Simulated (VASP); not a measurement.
# LaBi (P1) in VASP: a series of runs

The runs below take LaBi through single point, molecular dynamics, with PBE.

Program: VASP 6.6.1. These are calculated values, not measurements. Logs are shortened: lines on timing, memory, paths and dates and some standing lists are left out, and cuts for length are marked.

### Step 1. The cell of the first run

The typed cell holds 4 atoms: a = 4.616 Å, b = 4.615 Å, c = 6.525 Å, α = 90.01°, β = 90.01°, γ = 89.96°.

### Step 2. Single point, PBE

Contents of INCAR:

```
PREC = Accurate
ENCUT = 400
EDIFF = 1E-6
ISMEAR = 1
SIGMA = 0.15
LREAL = False
LASPH = True
NELM = 200
ALGO = Normal
ISIF = 2
LWAVE = False
LCHARG = False
GGA = PE
NBANDS = 34
GGA_COMPAT = False
LMAXMIX = 6
```

Contents of KPOINTS:

```
Automatic mesh
0
Gamma
  3 3 2
```

Contents of POSCAR:

```
LaBi
1.0
   -3.2630830000     -0.0002900000      3.2656160000
    3.2617240000     -0.0002090000      3.2642570000
    0.0000820000      6.5248570000     -0.0004990000
La Bi
2 2
Direct
    0.9841516523      0.9394728555      0.0044625888
    0.0522748501      0.9386846324      0.5119620775
    0.4761691307      0.5043785591      0.4724931909
    0.4700456741      0.4267715852      0.0356879099
```

Potentials or basis: VASP PAW PBE potentials, release 64 (La, Bi_d).

Started as:

```console
> cat potpaw_PBE.64/La/POTCAR potpaw_PBE.64/Bi_d/POTCAR > POTCAR
> mpirun -np 1 vasp_std > vasp.out
```

OUTCAR:

```text
PREC = Accurate
   ENCUT = 400
   EDIFF = 1E-6
   ISMEAR = 1
   LREAL = False
   LASPH = True
   NELM = 200
   ISIF = 2
   GGA = PE

 ion  position               nearest neighbor table
   1  0.984  0.939  0.004-   4 3.18   2 3.23   4 3.27   4 3.27   2 3.33   4 3.36
   2  0.052  0.939  0.512-   3 2.81   1 3.23   3 3.27   1 3.33   3 3.34   3 3.73
   3  0.476  0.504  0.472-   2 2.81   4 2.87   2 3.27   2 3.34   4 3.69   2 3.73
   4  0.470  0.427  0.036-   3 2.87   1 3.18   1 3.27   1 3.27   1 3.36   3 3.69

  LATTYP: Found a triclinic cell.
 ALAT       =     4.6164876918
 B/A-ratio  =     1.4133704187
 C/A-ratio  =     1.4133812230
 COS(alpha) =     0.0000249974
 COS(beta)  =     0.0001257995
 COS(gamma) =     0.7069797040

  Lattice vectors:

 A1 = (  -3.2630830000,  -0.0002900000,   3.2656160000)
 A2 = (  -6.5248070000,  -0.0000810000,   0.0013590000)
 A3 = (  -0.0000820000,  -6.5248570000,   0.0004990000)

Analysis of symmetry for initial positions (statically):
=====================================================================
 Subroutine PRICEL returns:
 Original cell was already a primitive cell.

 Routine SETGRP: Setting up the symmetry group for a
 triclinic supercell.

 Subroutine GETGRP returns: Found  1 space group operations
 (whereof  1 operations were pure point group operations)
 out of a pool of  2 trial point group operations.

The static configuration has the point symmetry C_1 .

Analysis of symmetry for dynamics (positions and initial velocities):
=====================================================================
 Subroutine PRICEL returns:
 Original cell was already a primitive cell.

 Routine SETGRP: Setting up the symmetry group for a
 triclinic supercell.

 Subroutine GETGRP returns: Found  1 space group operations
 (whereof  1 operations were pure point group operations)
 out of a pool of  2 trial point group operations.

The dynamic configuration has the point symmetry C_1 .

 Subroutine INISYM returns: Found  1 space group operations
 (whereof  1 operations are pure point group operations),
 and found     1 'primitive' translations

----------------------------------------------------------------------------------------

                                     Primitive cell

  volume of cell :     138.9995

  direct lattice vectors                    reciprocal lattice vectors
    -3.263083000 -0.000290000  3.265616000    -0.153229348  0.000013635  0.153110446
     3.261724000 -0.000209000  3.264257000     0.153293142  0.000009788  0.153174239
     0.000082000  6.524857000 -0.000499000    -0.000001900  0.153260065  0.000011711

  length of vectors
     4.616487692  4.614565771  6.524857020     0.216614963  0.216705180  0.153260065

  position of ions in fractional coordinates (direct lattice)
     0.984151652  0.939472856  0.004462589
     0.052274850  0.938684632  0.511962078
     0.476169131  0.504378559  0.472493191
     0.470045674  0.426771585  0.035687910

  ion indices of the primitive-cell ions
   primitive index   ion index
                 1           1
                 2           2
                 3           3
                 4           4

----------------------------------------------------------------------------------------

 KPOINTS: Automatic mesh

Automatic generation of k-mesh.
 Grid dimensions read from file:
 generate k-points for:    3    3    2

 Generating k-lattice:

  Cartesian coordinates                     Fractional coordinates (reciprocal lattice)
    -0.051076449  0.000004545  0.051036815     0.333333333  0.000000000  0.000000000
     0.051097714  0.000003263  0.051058080     0.000000000  0.333333333 -0.000000000
    -0.000000950  0.076630032  0.000005856    -0.000000000  0.000000000  0.500000000

  Length of vectors
     0.072204988  0.072235060  0.076630033

  Shift w.r.t. Gamma in fractional coordinates (k-lattice)
     0.000000000  0.000000000  0.000000000

 Subroutine IBZKPT returns following result:
 ===========================================

 Found     10 irreducible k-points:

 Following reciprocal coordinates:
            Coordinates               Weight
  0.000000  0.000000  0.000000      1.000000
  0.333333 -0.000000 -0.000000      2.000000
  0.000000  0.333333 -0.000000      2.000000
  0.333333  0.333333 -0.000000      2.000000
 -0.333333  0.333333 -0.000000      2.000000
  0.000000  0.000000  0.500000      1.000000
  0.333333 -0.000000  0.500000      2.000000
 -0.000000  0.333333  0.500000      2.000000
  0.333333  0.333333  0.500000      2.000000
 -0.333333  0.333333  0.500000      2.000000
   k-points           NKPTS =     10   k-points in BZ     NKDIM =     10   number of bands    NBANDS=     34
   number of dos      NEDOS =    301   number of ions     NIONS =      4
   total plane-waves  NPLWV =  43200
   dimension x,y,z NGX =    30 NGY =   30 NGZ =   48
   dimension x,y,z NGXF=    60 NGYF=   60 NGZF=   96
   ions per type =               2   2
   NGX,Y,Z   is equivalent  to a cutoff of  10.80, 10.81, 12.23 a.u.
   NGXF,Y,Z  is equivalent  to a cutoff of  21.61, 21.62, 24.46 a.u.
 SYSTEM =  unknown system
   PREC   = accura    normal or accurate (medium, high low for compatibility)
   ISTART =      0    job   : 0-new  1-cont  2-samecut
   ICHARG =      2    charge: 1-file 2-atom 10-const
   ISPIN  =      1    spin polarized calculation?
   LNONCOLLINEAR =      F non collinear calculations
   LSORBIT =      F    spin-orbit coupling
   LASPH  =      T    aspherical Exc in radial PAW
   ENCUT  =  400.0 eV  29.40 Ry    5.42 a.u.   7.53  7.53 10.64*2*pi/ulx,y,z
   NELM   =    200;   NELMIN=  2; NELMDL= -5     # of ELM steps
   EDIFF  = 0.1E-05   stopping-criterion for ELM
   LREAL  =      F    real-space projection
   EDIFFG = 0.1E-04   stopping-criterion for IOM
   NSW    =      0    number of steps for IOM
   IBRION =     -1    ionic relax: 0-MD 1-quasi-New 2-CG
   NFREE  =      0    steps in history (QN), initial steepest desc. (CG)
   ISIF   =      2    stress and relaxation
   ISYM   =      2    0-nonsym 1-usesym 2-fastsym
   POTIM  = 0.5000    time-step for ionic-motion
   TEBEG  =    0.0;   TEEND  =   0.0 temperature during run
   PSTRESS=    0.0 pullay stress
   NELECT =      52.0000    total number of electrons
   NUPDOWN=      -1.0000    fix difference up-down
   EMIN   =  10.00;   EMAX   =-10.00  energy-range for DOS
   EFERMI =   0.00;   METHOD = LEGACY
   ISMEAR =     1;   SIGMA  =   0.15  broadening in eV -4-tet -1-fermi 0-gaus
   EFERMI_NEDOS =   21; number of points for ismear=-14 and -15
   IALGO  =     38    algorithm
   IMIX   =      4    mixing-type and parameters
     AMIX     =   0.40;   BMIX     =  1.00
     AMIX_MAG =   1.60;   BMIX_MAG =  1.00
  volume/ion in A,a.u.               =      34.75       234.50
  Fermi-wavevector in a.u.,A,eV,Ry     =   1.179609  2.229138 18.932206  1.391478
  Thomas-Fermi vector in A             =   2.315917
   LORBIT       =      0    0 simple, 1 ext, 2 COOP (PROOUT), +10 PAW based schemes
   GGA     = PE    functional components
   LHFCALC =     F    Hartree Fock is set to
   AEXX    =    0.0000 exact exchange contribution
   IVDW    =     0    specifies the selected vdW correction
   LEPSILON=     F    determine dielectric tensor
   LRPA    =     F    only Hartree local field effects (RPA)
 non-spin polarized calculation
 Methfessel and Paxton  Order N= 1 SIGMA  =   0.15
  energy-cutoff  :      400.00
  volume of cell :      139.00
 maximum number of plane-waves:      2566
 NGX is ok and might be reduce to    30
   NGX = 15   NGY = 15   NGZ = 21

 number of electron      51.9999996 magnetization

 Free energy of the ion-electron system (eV)
  ---------------------------------------------------
  ext. energy  EPLUGINS =         0.00000000
  ---------------------------------------------------
  free energy    TOTEN  =       -17.97401598 eV

  energy without entropy =      -17.97864639  energy(sigma->0) =      -17.97555945

 E-fermi :   7.3775     XC(G=0):  -9.6373

 val. band max:        7.2957993345   @ k =  -0.3333   0.3333   0.5000
 cond. band min:       7.4406746392   @ k =   0.3333   0.3333  -0.0000
 fundamental gap:      0.1448753047
 Fermi energy:         7.3774768525

 k-point     1 :       0.0000    0.0000    0.0000
  band No.  band energies     occupation
      1     -25.5599      2.00000
      2     -25.2796      2.00000
      3     -15.1040      2.00000
      4     -14.8953      2.00000
      5     -14.8375      2.00000
      6     -14.8198      2.00000
[... 26 lines left out ...]
     33       9.1125     -0.00000
     34       9.1844     -0.00000

 k-point     2 :       0.3333   -0.0000   -0.0000
  band No.  band energies     occupation
      1     -25.5544      2.00000
      2     -25.2749      2.00000
      3     -15.1083      2.00000
      4     -14.8976      2.00000
      5     -14.8398      2.00000
      6     -14.8257      2.00000
[... 26 lines left out ...]
     33       9.1536     -0.00000
     34       9.2572     -0.00000

 k-point     3 :       0.0000    0.3333   -0.0000
  band No.  band energies     occupation
      1     -25.5545      2.00000
      2     -25.2747      2.00000
      3     -15.1089      2.00000
      4     -14.8969      2.00000
      5     -14.8391      2.00000
      6     -14.8236      2.00000
[... 26 lines left out ...]
     33       9.1769     -0.00000
     34       9.2206     -0.00000
[... 186 lines left out ...]
 k-point     9 :       0.3333    0.3333    0.5000
  band No.  band energies     occupation
      1     -25.4510      2.00000
      2     -25.3781      2.00000
      3     -15.0731      2.00000
      4     -14.8888      2.00000
      5     -14.8339      2.00000
      6     -14.8074      2.00000
[... 26 lines left out ...]
     33       9.1859     -0.00000
     34       9.2549     -0.00000

 k-point    10 :      -0.3333    0.3333    0.5000
  band No.  band energies     occupation
      1     -25.4510      2.00000
      2     -25.3779      2.00000
      3     -15.0756      2.00000
      4     -14.8908      2.00000
      5     -14.8331      2.00000
      6     -14.8091      2.00000
[... 26 lines left out ...]
     33       9.2260     -0.00000
     34       9.3532     -0.00000

------------------------ aborting loop because EDIFF is reached ----------------------------------------

  FORCE on cell =-STRESS in cart. coord.  units (eV):
  Direction    XX          YY          ZZ          XY          YZ          ZX
  --------------------------------------------------------------------------------------
  -------------------------------------------------------------------------------------
  Total        4.9201215     12.7822643     -0.0340213      1.4367636      1.2099266      0.2372091
  in kB       56.7117471    147.3346817     -0.3921459     16.5608452     13.9462106      2.7341888
  external PRESSURE =      67.8847610 kB  Pullay stress =       0.0000000 kB

 VOLUME and BASIS-vectors are now :
 -----------------------------------------------------------------------------
  energy-cutoff  :      400.00
  volume of cell :      139.00
      direct lattice vectors                 reciprocal lattice vectors
    -3.263083000 -0.000290000  3.265616000    -0.153229348  0.000013635  0.153110446
     3.261724000 -0.000209000  3.264257000     0.153293142  0.000009788  0.153174239
     0.000082000  6.524857000 -0.000499000    -0.000001900  0.153260065  0.000011711

 POSITION                                       TOTAL-FORCE (eV/Angst)
 -----------------------------------------------------------------------------------
     -0.14707      0.02864      6.28054         0.118575      0.017066     -0.520575
      2.89120      3.34027      3.23456         2.968676      0.319016      0.120800
      0.09140      3.08271      3.20117        -2.971080      1.536391      0.491773
     -0.14178      0.23263      2.92806        -0.116171     -1.872473     -0.091999
 -----------------------------------------------------------------------------------
    total drift:                               -0.001102      0.000804     -0.001243

  FREE ENERGIE OF THE ION-ELECTRON SYSTEM (eV)
  ---------------------------------------------------
  free  energy   TOTEN  =       -17.9740159795 eV

  energy  without entropy=      -17.9786463884  energy(sigma->0) =      -17.97555945
```

Run time: 83 s. Hardware: 1 thread of Intel Xeon 8481C, shared host; peak memory 0.21 GiB.

Results:

| Property | Result |
| --- | --- |
| Free energy | -17.9740 eV |
| Pressure | 6.8 GPa |
| Largest force | 3.381 eV/Å |
| Band gap on the k mesh | zero (bands 26 and 27 overlap by 0.46 eV) |

Forces in eV/Å, atoms in the order of the input:
```
La   0.119  0.017 -0.521
La   2.969  0.319  0.121
Bi  -2.971  1.536  0.492
Bi  -0.116 -1.872 -0.092
```

Stress tensor (GPa, compression positive):
```
 5.67  1.66  0.27
 1.66 14.73  1.39
 0.27  1.39 -0.04
```

Levels at points of the mesh, in eV from the Fermi level:
| k point | band 24 | band 25 | band 26 | band 27 | band 28 | band 29 |
| --- | --- | --- | --- | --- | --- | --- |
| (0.00, 0.00, 0.00) | -0.80 | -0.36 | 0.32 | 0.40 | 0.50 | 0.63 |
| (0.00, 0.00, 0.50) | -0.28 | -0.13 | 0.19 | 0.25 | 0.98 | 1.15 |

Caveat: the k points lie up to 0.48 Å⁻¹ apart; spin-orbit coupling is left out, which moves the levels of the heavy elements; forces of over 1 eV/Å act on the atoms, so gaps and moduli don't describe the material at rest.

### Step 3. Molecular dynamics, PBE

Contents of INCAR:

```
SYSTEM = LaBi
ALGO = Normal ; ANDERSEN_PROB = 0.0
EDIFF = 1E-5 ; ENCUT = 350
GGA = PE ; GGA_COMPAT = .FALSE.
IBRION = 0 ; ISIF = 2
ISMEAR = 1 ; ISYM = 0
LASPH = .TRUE. ; LCHARG = .FALSE.
LMAXMIX = 6 ; LREAL = .FALSE.
LWAVE = .FALSE. ; MAXMIX = 40
MDALGO = 1 ; NELM = 200
NELMIN = 4 ; NSW = 20
POTIM = 1.0 ; PREC = Normal
RANDOM_SEED = 321033 0 0 ; SIGMA = 0.15
TEBEG = 900.0 ; TEEND = 900.0
```

Contents of KPOINTS:

```
k-points
0
G
  3 3 2
  0 0 0
```

Contents of POSCAR:

```
LaBi
1.0
   -3.2630830000     -0.0002900000      3.2656160000
    3.2617240000     -0.0002090000      3.2642570000
    0.0000820000      6.5248570000     -0.0004990000
La Bi
2 2
Direct
    0.9856830000      0.9325470000      0.0007520000
    0.0596540000      0.9480060000      0.5142090000
    0.4705540000      0.5036030000      0.4770910000
    0.4697380000      0.4259550000      0.0320630000
```

Potentials or basis: VASP PAW PBE potentials, release 64 (La, Bi_d).

Started as:

```console
> cat potpaw_PBE.64/La/POTCAR potpaw_PBE.64/Bi_d/POTCAR > POTCAR
> mpirun -np 1 vasp_std > vasp.out
```

It took 5.9 min on 1 thread of Intel Xeon 8481C, shared host; peak memory 0.2 GiB.

Step by step:
```
step  potential energy change (eV)  largest force (eV/Å)  pressure (GPa)  volume (Å³)  temperature (K)
   1                        0.0000                3.3641            6.34       139.00              893
   2                        0.0042                3.3708            6.37       139.00              882
   3                        0.0073                3.3702            6.39       139.00              874
   4                        0.0091                3.3652            6.40       139.00              870
   5                        0.0098                3.3638            6.41       139.00              868
   6                        0.0094                3.3534            6.43       139.00              869
   7                        0.0078                3.3396            6.41       139.00              873
   8                        0.0051                3.3203            6.42       139.00              880
   9                        0.0012                3.2980            6.42       139.00              890
  10                       -0.0037                3.2737            6.41       139.00              903
  11                       -0.0096                3.2448            6.40       139.00              918
  12                       -0.0165                3.2121            6.38       139.00              936
  13                       -0.0244                3.1768            6.36       139.00              956
  14                       -0.0332                3.1372            6.34       139.00              979
  15                       -0.0429                3.0962            6.32       139.00             1004
  16                       -0.0534                3.0516            6.29       139.00             1031
  17                       -0.0647                3.0024            6.26       139.00             1060
  18                       -0.0766                2.9522            6.23       139.00             1091
  19                       -0.0892                2.8989            6.19       139.00             1123
  20                       -0.1024                2.8427            6.16       139.00             1157
```

Caveat: the k points lie up to 0.48 Å⁻¹ apart; spin-orbit coupling is left out, which moves the levels of the heavy elements.

[end of part 1 of 2]

The gap in the log of VASP goes by the Fermi energy; the results here count the filled bands.